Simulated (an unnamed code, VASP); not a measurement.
# Two plane-wave programs on In

Contents of INCAR:

```
SYSTEM = In
PREC     = Accurate       ! precision mode
ENCUT    = 520            ! plane-wave cutoff, eV
EDIFF    = 1E-6           ! SCF threshold, eV
ISMEAR   = 0              ! smearing method
SIGMA    = 0.15           ! smearing width, eV
LREAL    = .FALSE.        ! projectors in reciprocal space
LASPH    = .TRUE.         ! aspherical terms in the spheres
NELM     = 100            ! most SCF steps
ALGO     = Fast           ! electronic algorithm
ISIF     = 2              ! what is computed and relaxed
LWAVE    = .FALSE.        ! write WAVECAR
LCHARG   = .FALSE.        ! write CHGCAR
GGA      = PE             ! functional
NBANDS   = 12             ! bands
```

The input KPOINTS:

```
Automatic mesh
0
G
  20 20 20
  0 0 0
```

POSCAR

```
In
1.0
   -1.6586730000      1.6261500000      2.4739500000
    1.6586730000     -1.6261500000      2.4739500000
    1.6586730000      1.6261500000     -2.4739500000
In
1
Direct
    0.0000000000      0.0000000000      0.0000000000
```

Input for the unnamed code:

```yaml
crystal:
  lattice:
    - [-1.658673, 1.62615, 2.47395]
    - [1.658673, -1.62615, 2.47395]
    - [1.658673, 1.62615, -2.47395]
  atoms:
    - { symbol: In, position: [0.0, 0.0, 0.0] }
basis:
  ecutwfc: 420
kpoints:
  mp_grid: { grid: [20, 20, 20] }
hamiltonian:
  xc: pbe
scf:
  occupations: { method: gaussian, width: 0.15 }
output:
  forces: true
  stress: true
  eigenvalues: true
  write_density: true
  write_potential: true
  elf: true
  volumetric_format: npy
```

Change from the starting cell: strain +0.0200 x Voigt [1, 0, 0, 0, 0, 0], atoms carried along.

Alike in both runs: task single point; functional PBE; k mesh 20 × 20 × 20; occupations gaussian, width 0.15 eV; no spin polarisation.

```csv
,VASP,unnamed code
version,VASP 6.6.1,unnamed code
potentials or method,"VASP PAW PBE potentials, release 64 (In_d)","scalar-relativistic, plane waves, PAW"
plane-wave cutoff (eV),520,420
valence electrons in the cell,13,13
```

```csv
,VASP,unnamed code,unnamed code less VASP
gap on the k mesh at the Fermi level (eV),none,none,-
pressure (GPa),1.1,1.2,+0.08
"traceless stress, the component that is largest in VASP (GPa)",0.24,0.24,-0.003
```

A gap of «none» marks a metal or a gap that the smearing closes.

Run times:

|  | unnamed code | VASP |
| --- | --- | --- |
| wall time | 20 s | not given |
| run on | 1 thread | 1 core |
| processor | Arm Neoverse V2 | AMD EPYC 9R45 (Zen 5) |
| launch command | `dft run input.yaml --threads 1 --pin off --max-ram 2560MiB --backend cpu --events-out ev --progress --plain --runs-dir out` | `mpirun -np 1 vasp_std > vasp.out` |

Each run was timed once on a shared host, so it is rough. A run may also have computed things that aren't shown. The unnamed code was a development build. These times show the scale of the cost.
